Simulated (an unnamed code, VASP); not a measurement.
Fe in VASP and in the unnamed code

```xyz
1
Lattice="-1.4146 1.4146 1.4146 1.4146 -1.4146 1.4146 1.4146 1.4146 -1.4146" Properties=species:S:1:pos:R:3 pbc="T T T"
Fe    0.0000    0.0000    0.0000
```

Alike in both runs: task electric field gradients; functional PBE; k mesh 18 × 18 × 18; occupations fermi-dirac, width 0.03 eV; collinear spin.

```csv
,VASP,unnamed code
version,VASP 6.6.1,unnamed code
potentials or method,"VASP PAW PBE potentials, release 64 (Fe), cutoff 520 eV","all-electron PAW with datasets made for the crystal, scalar-relativistic"
```

```tsv
	VASP	unnamed code	unnamed code less VASP
pressure (GPa)	0.1	0.3	+0.16
net moment per atom (μB)	2.17	2.16	-0.009
size of the moment on the site where the two differ most (μB)	2.17	2.21	+0.041
```

Site moments also hang on the region over which each program counts them. The unnamed code ran all-electron here, and VASP with PAW potentials. The unnamed code's warnings: printed levels off.
